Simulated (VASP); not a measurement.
# FeNi3 (Pm-3m) in VASP: further runs

FeNi3 is run at these levels: LDA; tasks: single point.

Program: VASP 6.6.1. These are calculated values, not measurements. Logs are shortened: lines on timing, memory, paths and dates and some standing lists are left out, and cuts for length are marked.

## (1) The cell of the first run

It takes space group Pm-3m (No. 221, cubic). Conventional cell: a = 3.448 Å, b = 3.448 Å, c = 3.448 Å, α = 90.00°, β = 90.00°, γ = 90.00°. Fe (site symmetry m-3m) has 12 Ni at 2.44 Å within 3.2 Å. Within 3.2 Å of Ni (site symmetry 4/mmm) lie 4 Fe at 2.44 Å and 8 Ni at 2.44 Å.

## (2) Single point, LDA

INCAR reads:

```
PREC = Accurate
ENCUT = 520
EDIFF = 1E-6
ISMEAR = 0
SIGMA = 0.05
LREAL = F
LASPH = T
NELM = 100
ALGO = Normal
ISIF = 2
LWAVE = F
LCHARG = F
GGA = CA
NBANDS = 27
```

KPOINTS reads:

```
Automatic mesh
0
Gamma
  12 12 12
```

POSCAR reads:

```
FeNi3
1.0
    3.4484818919      0.0000000000      0.0000000000
    0.0000000000      3.4484818919      0.0000000000
    0.0000000000      0.0000000000      3.4484818919
Fe Ni
1 3
Direct
    0.0000000000      0.0000000000      0.0000000000
    0.0000000000      0.5000000000      0.5000000000
    0.5000000000      0.0000000000      0.5000000000
    0.5000000000      0.5000000000      0.0000000000
```

Potentials or basis: VASP PAW LDA potentials, release 64 (Fe, Ni).

Command:

```sh
$ cat potpaw_LDA.64/Fe/POTCAR potpaw_LDA.64/Ni/POTCAR > POTCAR
$ mpirun -np 1 vasp_std > vasp.out
```

OUTCAR:

```text
PREC = Accurate
   ENCUT = 520
   EDIFF = 1E-6
   ISMEAR = 0
   LREAL = F
   LASPH = T
   NELM = 100
   ISIF = 2
   GGA = CA

 ion  position               nearest neighbor table
   1  0.000  0.000  0.000-   2 2.44   3 2.44   4 2.44   2 2.44   3 2.44   2 2.44   4 2.44   2 2.44
                             3 2.44   4 2.44   3 2.44   4 2.44
   2  0.000  0.500  0.500-   1 2.44   3 2.44   4 2.44   1 2.44   4 2.44   1 2.44   3 2.44   1 2.44
                             3 2.44   4 2.44   4 2.44   3 2.44
   3  0.500  0.000  0.500-   1 2.44   2 2.44   4 2.44   1 2.44   4 2.44   2 2.44   4 2.44   4 2.44
                             1 2.44   2 2.44   1 2.44   2 2.44
   4  0.500  0.500  0.000-   1 2.44   2 2.44   3 2.44   2 2.44   3 2.44   1 2.44   3 2.44   3 2.44
                             1 2.44   2 2.44   2 2.44   1 2.44

  LATTYP: Found a simple cubic cell.
 ALAT       =     3.4484818919

  Lattice vectors:

 A1 = (   3.4484818919,   0.0000000000,   0.0000000000)
 A2 = (   0.0000000000,   3.4484818919,   0.0000000000)
 A3 = (   0.0000000000,   0.0000000000,   3.4484818919)

Analysis of symmetry for initial positions (statically):
=====================================================================
 Subroutine PRICEL returns:
 Original cell was already a primitive cell.

 Routine SETGRP: Setting up the symmetry group for a
 simple cubic supercell.

 Subroutine GETGRP returns: Found 48 space group operations
 (whereof 48 operations were pure point group operations)
 out of a pool of 48 trial point group operations.

The static configuration has the point symmetry O_h .

Analysis of symmetry for dynamics (positions and initial velocities):
=====================================================================
 Subroutine PRICEL returns:
 Original cell was already a primitive cell.

 Routine SETGRP: Setting up the symmetry group for a
 simple cubic supercell.

 Subroutine GETGRP returns: Found 48 space group operations
 (whereof 48 operations were pure point group operations)
 out of a pool of 48 trial point group operations.

The dynamic configuration has the point symmetry O_h .

 Subroutine INISYM returns: Found 48 space group operations
 (whereof 48 operations are pure point group operations),
 and found     1 'primitive' translations

----------------------------------------------------------------------------------------

                                     Primitive cell

  volume of cell :      41.0094

  direct lattice vectors                    reciprocal lattice vectors
     3.448481892  0.000000000  0.000000000     0.289982674  0.000000000  0.000000000
     0.000000000  3.448481892  0.000000000     0.000000000  0.289982674  0.000000000
     0.000000000  0.000000000  3.448481892     0.000000000  0.000000000  0.289982674

  length of vectors
     3.448481892  3.448481892  3.448481892     0.289982674  0.289982674  0.289982674

  position of ions in fractional coordinates (direct lattice)
     0.000000000  0.000000000  0.000000000
     0.000000000  0.500000000  0.500000000
     0.500000000  0.000000000  0.500000000
     0.500000000  0.500000000  0.000000000

  ion indices of the primitive-cell ions
   primitive index   ion index
                 1           1
                 2           2
                 3           3
                 4           4

----------------------------------------------------------------------------------------

 KPOINTS: Automatic mesh

Automatic generation of k-mesh.
 Grid dimensions read from file:
 generate k-points for:   12   12   12

 Generating k-lattice:

  Cartesian coordinates                     Fractional coordinates (reciprocal lattice)
     0.024165223  0.000000000  0.000000000     0.083333333  0.000000000  0.000000000
     0.000000000  0.024165223  0.000000000     0.000000000  0.083333333  0.000000000
     0.000000000  0.000000000  0.024165223     0.000000000  0.000000000  0.083333333

  Length of vectors
     0.024165223  0.024165223  0.024165223

  Shift w.r.t. Gamma in fractional coordinates (k-lattice)
[... 47 lines left out ...]
  ---------------------------------------------------
  free energy    TOTEN  =       -28.54888000 eV

  energy without entropy =      -28.53631959  energy(sigma->0) =      -28.54259979

 E-fermi :   9.0991     XC(G=0): -13.9880

 val. band max:        9.0894220049   @ k =   0.4167   0.3333   0.0833
 cond. band min:       9.0995951484   @ k =   0.4167   0.2500   0.0000
 fundamental gap:      0.0101731435
 Fermi energy:         9.0990695273

 k-point     1 :       0.0000    0.0000    0.0000
  band No.  band energies     occupation
      1      -0.1604      2.00000
      2       4.2029      2.00000
      3       4.2029      2.00000
      4       4.3141      2.00000
      5       4.8706      2.00000
      6       4.8706      2.00000
[... 19 lines left out ...]
     26      19.4069      0.00000
     27      19.7164      0.00000

 k-point     2 :       0.0833    0.0000    0.0000
  band No.  band energies     occupation
      1      -0.0646      2.00000
      2       4.2259      2.00000
      3       4.2582      2.00000
      4       4.3543      2.00000
      5       4.9030      2.00000
      6       4.9064      2.00000
[... 19 lines left out ...]
     26      19.5800      0.00000
     27      20.1501      0.00000

 k-point     3 :       0.1667    0.0000    0.0000
  band No.  band energies     occupation
      1       0.2199      2.00000
      2       4.2571      2.00000
      3       4.4172      2.00000
      4       4.4880      2.00000
      5       4.9985      2.00000
      6       5.0141      2.00000
[... 19 lines left out ...]
     26      19.6324      0.00000
     27      21.6134      0.00000

 k-point     4 :       0.2500    0.0000    0.0000
  band No.  band energies     occupation
      1       0.6826      2.00000
      2       4.2260      2.00000
      3       4.6574      2.00000
      4       4.7027      2.00000
      5       5.1522      2.00000
      6       5.1941      2.00000
[... 19 lines left out ...]
     26      19.6790      0.00000
     27      21.6715      0.00000
[... 516 lines left out ...]
      4       5.6111      2.00000
      5       5.8490      2.00000
      6       5.9242      2.00000
[... 19 lines left out ...]
     26      18.8723      0.00000
     27      20.9299      0.00000

 k-point    23 :       0.3333    0.3333    0.0000
  band No.  band energies     occupation
      1       2.5978      2.00000
      2       4.9019      2.00000
      3       4.9657      2.00000
      4       5.4512      2.00000
      5       5.6460      2.00000
      6       5.7155      2.00000
[... 19 lines left out ...]
     26      20.6515      0.00000
     27      22.0905      0.00000

 k-point    24 :       0.4167    0.3333    0.0000
  band No.  band energies     occupation
      1       3.2347      2.00000
      2       4.5253      2.00000
      3       5.2767      2.00000
      4       5.5503      2.00000
      5       5.7946      2.00000
      6       5.8688      2.00000
[... 19 lines left out ...]
     26      20.8296      0.00000
     27      21.0515      0.00000

 [... further k-points ...]
[... 5 lines left out ...]
  --------------------------------------------------------------------------------------
  -------------------------------------------------------------------------------------
  Total       -2.2372360     -2.2372360     -2.2372360     -0.0000000      0.0000000     -0.0000000
  in kB      -87.4054537    -87.4054537    -87.4054537     -0.0000000      0.0000000     -0.0000000
  external PRESSURE =     -87.4054537 kB  Pullay stress =       0.0000000 kB

 VOLUME and BASIS-vectors are now :
 -----------------------------------------------------------------------------
  energy-cutoff  :      520.00
  volume of cell :       41.01
      direct lattice vectors                 reciprocal lattice vectors
     3.448481892  0.000000000  0.000000000     0.289982674  0.000000000  0.000000000
     0.000000000  3.448481892  0.000000000     0.000000000  0.289982674  0.000000000
     0.000000000  0.000000000  3.448481892     0.000000000  0.000000000  0.289982674

 POSITION                                       TOTAL-FORCE (eV/Angst)
 -----------------------------------------------------------------------------------
      0.00000      0.00000      0.00000         0.000000      0.000000      0.000000
      0.00000      1.72424      1.72424         0.000000      0.000000      0.000000
      1.72424      0.00000      1.72424         0.000000      0.000000      0.000000
      1.72424      1.72424      0.00000         0.000000      0.000000      0.000000
 -----------------------------------------------------------------------------------
    total drift:                                0.000000      0.000000      0.000000

  FREE ENERGIE OF THE ION-ELECTRON SYSTEM (eV)
  ---------------------------------------------------
  free  energy   TOTEN  =       -28.5488799969 eV

  energy  without entropy=      -28.5363195908  energy(sigma->0) =      -28.54259979
```

Run time: 53 s. Hardware: 1 thread of AMD EPYC 9R45 (Zen 5), shared host; peak memory 0.17 GiB.

Results:

```
Free energy            : -28.5489 eV
Pressure               : -8.7 GPa
Band gap on the k mesh : zero (bands 19 and 20 overlap by 1.17 eV)
```

Levels at points of the mesh, in eV from the Fermi level:
| k point | band 17 | band 18 | band 19 | band 20 | band 21 | band 22 |
| --- | --- | --- | --- | --- | --- | --- |
| (0.00, 0.00, 0.00) | 0.38 | 0.38 | 0.72 | 0.72 | 0.72 | 2.68 |
| (0.50, 0.00, 0.00) | -0.74 | -0.65 | -0.33 | -0.04 | -0.01 | 0.70 |
| (0.50, 0.50, 0.00) | -1.06 | -0.56 | -0.45 | -0.45 | 1.42 | 1.42 |
| (0.50, 0.50, 0.50) | -0.17 | -0.17 | -0.17 | 0.35 | 0.35 | 0.35 |

Caveat: the cell stands under tension; the run has no spin polarisation. Spin polarisation is off, so any magnetic state and its effect on volume and gap are missing.

## (3) Single point, LDA, collinear spin, ferromagnetic start (9.84 Å³/atom)

This run uses another cell than the first one, of 9.84 Å³/atom.

INCAR reads:

```
PREC     = Accurate       # precision mode
ENCUT    = 520            # plane-wave cutoff, eV
EDIFF    = 1E-7           # SCF threshold, eV
ISMEAR   = 0              # smearing method
SIGMA    = 0.05           # smearing width, eV
LREAL    = F              # projectors in reciprocal space
LASPH    = T              # aspherical terms in the spheres
NELM     = 150            # most SCF steps
ALGO     = Fast           # electronic algorithm
ISIF     = 2              # what is computed and relaxed
LWAVE    = F              # write WAVECAR
LCHARG   = T              # write CHGCAR
ISPIN    = 2              # spin polarisation
MAGMOM   = 2.98 0.73 0.73 0.73 # initial moments
LORBIT   = 11             # projections on sites
LMAXMIX  = 4              # l up to which the mixer works
GGA      = CA             # functional
LELF     = T              # ELF
LVHAR    = T            
NBANDS   = 31             # bands
```

KPOINTS reads:

```
regular mesh
0
Gamma
  12 12 12
```

POSCAR reads:

```
FeNi3
1.0
    3.4018750720      0.0000000000      0.0000000000
    0.0000000000      3.4018750720      0.0000000000
    0.0000000000      0.0000000000      3.4018750720
Fe Ni
1 3
Direct
    0.0000000000      0.0000000000      0.0000000000
    0.0000000000      0.5000000000      0.5000000000
    0.5000000000      0.0000000000      0.5000000000
    0.5000000000      0.5000000000      0.0000000000
```

Potentials or basis: VASP PAW LDA potentials, release 64 (Fe, Ni).

Command:

```sh
$ cat potpaw_LDA.64/Fe/POTCAR potpaw_LDA.64/Ni/POTCAR > POTCAR
$ mpirun -np 1 vasp_std > vasp.out
```

Run time: 2.5 min. Hardware: 1 thread of AMD EPYC 9R45 (Zen 5), shared host; peak memory 0.23 GiB.

Results (log left out):

```yaml
Free_energy: -29.1391 eV
Pressure: 10.6 GPa
Net_moment: 4.48 μB per cell
Site_moments: Fe +2.65; Ni +0.59 μB
Valence_electrons_inside_the_program's_atomic_spheres: Fe 7.39; Ni 9.59
```

Levels at points of the mesh, in eV from the Fermi level:
Spin up:
| k point | band 18 | band 19 | band 20 | band 21 | band 22 | band 23 | band 24 | band 25 |
| --- | --- | --- | --- | --- | --- | --- | --- | --- |
| (0.00, 0.00, 0.00) | -0.46 | -0.36 | -0.36 | -0.36 | 2.38 | 2.38 | 2.38 | 10.13 |
| (0.50, 0.00, 0.00) | -1.62 | -1.17 | -1.05 | -0.46 | -0.35 | 8.32 | 8.32 | 8.35 |
| (0.50, 0.50, 0.00) | -1.58 | -1.58 | -1.56 | 1.09 | 1.09 | 1.29 | 1.33 | 12.22 |
| (0.50, 0.50, 0.50) | -0.62 | -0.62 | -0.62 | -0.60 | -0.57 | -0.57 | -0.57 | 6.46 |
Spin down:
```
           k point  band 14  band 15  band 16  band 17  band 18  band 19  band 20  band 21
(0.00, 0.00, 0.00)     0.26     0.26     0.26     0.99     0.99     1.41     1.41     1.41
(0.50, 0.00, 0.00)    -1.17    -1.02    -0.45    -0.27    -0.27     0.26     0.32     0.53
(0.50, 0.50, 0.00)    -1.43    -1.43    -0.95    -0.88     0.07     0.07     0.13     1.67
(0.50, 0.50, 0.50)    -0.40    -0.40    -0.40     0.02     0.02     0.02     0.87     0.87
```

Caveat: the cell stands under pressure.

## (4) Single point, LDA, collinear spin, ferromagnetic start (10.02 Å³/atom)

This run uses another cell than the first one, of 10.02 Å³/atom.

INCAR reads:

```
SYSTEM = FeNi3
ALGO     = Normal         ! electronic algorithm
EDIFF    = 1E-6           ! SCF threshold, eV
ENCUT    = 520            ! plane-wave cutoff, eV
ISIF     = 2              ! what is computed and relaxed
ISMEAR   = 0              ! smearing method
ISPIN    = 2              ! spin polarisation
LASPH    = .True.         ! aspherical terms in the spheres
LCHARG   = .True.         ! write CHGCAR
LELF     = .True.         ! ELF
LMAXMIX  = 4              ! l up to which the mixer works
LORBIT   = 11             ! projections on sites
LREAL    = .False.        ! projectors in reciprocal space
LVHAR    = .True.       
LWAVE    = .False.        ! write WAVECAR
MAGMOM   = 3.13 0.73 0.73 0.73 ! initial moments
NBANDS   = 31             ! bands
NELM     = 150            ! most SCF steps
PREC     = Accurate       ! precision mode
SIGMA    = 0.05           ! smearing width, eV
```

KPOINTS reads:

```
k-points
0
Gamma
  12 12 12
  0 0 0
```

POSCAR reads:

```
FeNi3
1.0
    3.4226598684      0.0000000000      0.0000000000
    0.0000000000      3.4226598684      0.0000000000
    0.0000000000      0.0000000000      3.4226598684
Fe Ni
1 3
Direct
    0.0000000000      0.0000000000      0.0000000000
    0.0000000000      0.5000000000      0.5000000000
    0.5000000000      0.0000000000      0.5000000000
    0.5000000000      0.5000000000      0.0000000000
```

Command:

```sh
$ cat potpaw_LDA.64/Fe/POTCAR potpaw_LDA.64/Ni/POTCAR > POTCAR
$ mpirun -np 1 vasp_std > vasp.out
```

Run time: 2.3 min. Hardware: 1 thread of AMD EPYC 9R45 (Zen 5), shared host; peak memory 0.23 GiB.

The run converged. Its results:

| Quantity | Value |
| --- | --- |
| Free energy | -29.1752 eV |
| Pressure | 5.3 GPa |
| Net moment | 4.55 μB per cell |
| Site moments | Fe +2.68; Ni +0.60 μB |
| Valence electrons inside the program's atomic spheres | Fe 7.34; Ni 9.55 |

Levels at points of the mesh, in eV from the Fermi level:
Spin up:
```
           k point  band 19  band 20  band 21  band 22  band 23  band 24
(0.00, 0.00, 0.00)    -0.39    -0.39    -0.39     2.37     2.37     2.37
(0.50, 0.00, 0.00)    -1.18    -1.04    -0.47    -0.39     8.20     8.20
(0.50, 0.50, 0.00)    -1.56    -1.53     1.05     1.05     1.23     1.27
(0.50, 0.50, 0.50)    -0.59    -0.59    -0.59    -0.59    -0.59    -0.56
```
Spin down:
```csv
k point,band 15,band 16,band 17,band 18,band 19,band 20
"(0.00, 0.00, 0.00)",0.27,0.27,0.99,0.99,1.39,1.39
"(0.50, 0.00, 0.00)",-0.98,-0.43,-0.24,-0.24,0.27,0.33
"(0.50, 0.50, 0.00)",-1.38,-0.92,-0.84,0.09,0.09,0.16
"(0.50, 0.50, 0.50)",-0.38,-0.38,0.03,0.03,0.03,0.87
```

Caveat: the cell stands under pressure.

## (5) Single point, LDA, collinear spin, ferromagnetic start (10.05 Å³/atom)

This run uses another cell than the first one, of 10.05 Å³/atom.

INCAR reads:

```
SYSTEM = FeNi3
ALGO = Fast
EDIFF = 1E-6
ENCUT = 520
GGA = CA
ISIF = 2
ISMEAR = 0
ISPIN = 2
LASPH = .TRUE.
LCHARG = .TRUE.
LELF = .TRUE.
LMAXMIX = 4
LORBIT = 11
LREAL = .FALSE.
LVHAR = .TRUE.
LWAVE = .FALSE.
MAGMOM = 3.01 0.73 0.73 0.73
NBANDS = 31
NELM = 150
PREC = Accurate
SIGMA = 0.05
```

KPOINTS reads:

```
k-points
0
G
  12 12 12
  0 0 0
```

POSCAR reads:

```
FeNi3
1.0
    3.4253370208      0.0000000000      0.0000000000
    0.0000000000      3.4253370208      0.0000000000
    0.0000000000      0.0000000000      3.4253370208
Fe Ni
1 3
Direct
    0.0000000000      0.0000000000      0.0000000000
    0.0000000000      0.5000000000      0.5000000000
    0.5000000000      0.0000000000      0.5000000000
    0.5000000000      0.5000000000      0.0000000000
```

Command:

```sh
$ cat potpaw_LDA.64/Fe/POTCAR potpaw_LDA.64/Ni/POTCAR > POTCAR
$ mpirun -np 1 vasp_std > vasp.out
```

Wall time 2.9 min (1 thread of AMD EPYC 9R45 (Zen 5), shared host); peak memory 0.23 GiB.

It converged, with:

| Item | Value |
| --- | --- |
| Free energy | -29.1783 eV |
| Pressure | 4.8 GPa |
| Net moment | 4.55 μB per cell |
| Site moments | Fe +2.69; Ni +0.61 μB |
| Valence electrons inside the program's atomic spheres | Fe 7.33; Ni 9.54 |

Levels at points of the mesh, in eV from the Fermi level:
Spin up:
| k point | band 19 | band 20 | band 21 | band 22 | band 23 | band 24 |
| --- | --- | --- | --- | --- | --- | --- |
| (0.00, 0.00, 0.00) | -0.39 | -0.39 | -0.39 | 2.37 | 2.37 | 2.37 |
| (0.50, 0.00, 0.00) | -1.18 | -1.04 | -0.47 | -0.39 | 8.19 | 8.19 |
| (0.50, 0.50, 0.00) | -1.56 | -1.53 | 1.04 | 1.04 | 1.22 | 1.26 |
| (0.50, 0.50, 0.50) | -0.59 | -0.59 | -0.59 | -0.59 | -0.59 | -0.55 |
Spin down:
```
           k point  band 13  band 14  band 15  band 16  band 17  band 18  band 19  band 20  band 21  band 22
(0.00, 0.00, 0.00)    -0.01     0.27     0.27     0.27     0.99     0.99     1.39     1.39     1.39     2.56
(0.50, 0.00, 0.00)    -1.13    -1.13    -0.98    -0.42    -0.24    -0.24     0.27     0.34     0.54     1.36
(0.50, 0.50, 0.00)    -1.40    -1.37    -1.37    -0.91    -0.84     0.09     0.09     0.16     1.64     1.64
(0.50, 0.50, 0.50)    -0.54    -0.37    -0.37    -0.37     0.03     0.03     0.03     0.87     0.87     0.87
```

Caveat: the cell stands under pressure.

## (6) Summary

| spin | cell | gap on the mesh (eV) | pressure (GPa) | moment (μB) |
| --- | --- | --- | --- | --- |
| off | a = 3.448 Å, 4 atoms | none | -8.7 | - |
| collinear, ferromagnetic start | a = 3.402 Å, 4 atoms | none | 10.6 | 4.48 |
| collinear, ferromagnetic start | a = 3.423 Å, 4 atoms | none | 5.3 | 4.55 |
| collinear, ferromagnetic start | a = 3.425 Å, 4 atoms | none | 4.8 | 4.55 |

Alike in all rows: task single point; level LDA; potentials or basis VASP PAW LDA potentials, release 64 (Fe, Ni); k mesh 12 × 12 × 12; cutoff (eV) 520; smearing gaussian 0.05 eV.

Caveats: the cell stands under pressure (at least some runs); the cell stands under tension (at least some runs).

Total energies depend on the potentials used, so only differences within one code and one set of settings carry meaning.
